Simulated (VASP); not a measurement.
Runs of VASP 6.6.1 on Si. The structure is that of space group P6_3/mmc (No. 194), or close to it. The cells are those of the table. This isn't the form of Si at room conditions, which is diamond.

```tsv
task	cell	gap on the mesh (eV)	pressure (GPa)
relaxation of cell and atoms	relaxed to 45 GPa from a = 2.477, b = 2.477, c = 4.161 Å, angles 90.0, 90.0, 120.0°, 2 atoms	none	45.0
relaxation of cell and atoms	relaxed to 80 GPa from a = 2.397, b = 2.397, c = 4.069 Å, angles 90.0, 90.0, 120.0°, 2 atoms	none	80.0
single point	a = 2.355, b = 2.355, c = 3.992 Å, angles 90.0, 90.0, 120.0°, 2 atoms	none	80.2
single point	a = 2.437, b = 2.437, c = 4.136 Å, angles 90.0, 90.0, 120.0°, 2 atoms	none	(a)
```

Alike in all rows: level LDA; potentials or basis VASP PAW LDA potentials, release 64 (Si); no spin polarisation; k mesh 18 × 18 × 11; cutoff (eV) 500; smearing gaussian 0.05 eV.

Fill in the values left out.

(a) 45.2.

Caveats: the cell is relaxed towards a set pressure, so the run minimises the enthalpy, not the energy (at least some runs); the cell stands under pressure (at least some runs).

A gap of «none» marks levels without a gap at the run's occupations.

Wall times with 2 atoms in the input: LDA single point (2 runs), 26 to 30 s each; LDA cell relaxation (2 runs), 77 s to 2.1 min each. They ran on one MPI rank of Intel Xeon (Emerald Rapids) or Intel Xeon 8481C. Launch command: `mpirun -np 1 vasp_std > vasp.out`. This isn't a like-for-like benchmark. The hosts were shared with other jobs, which can slow a run.
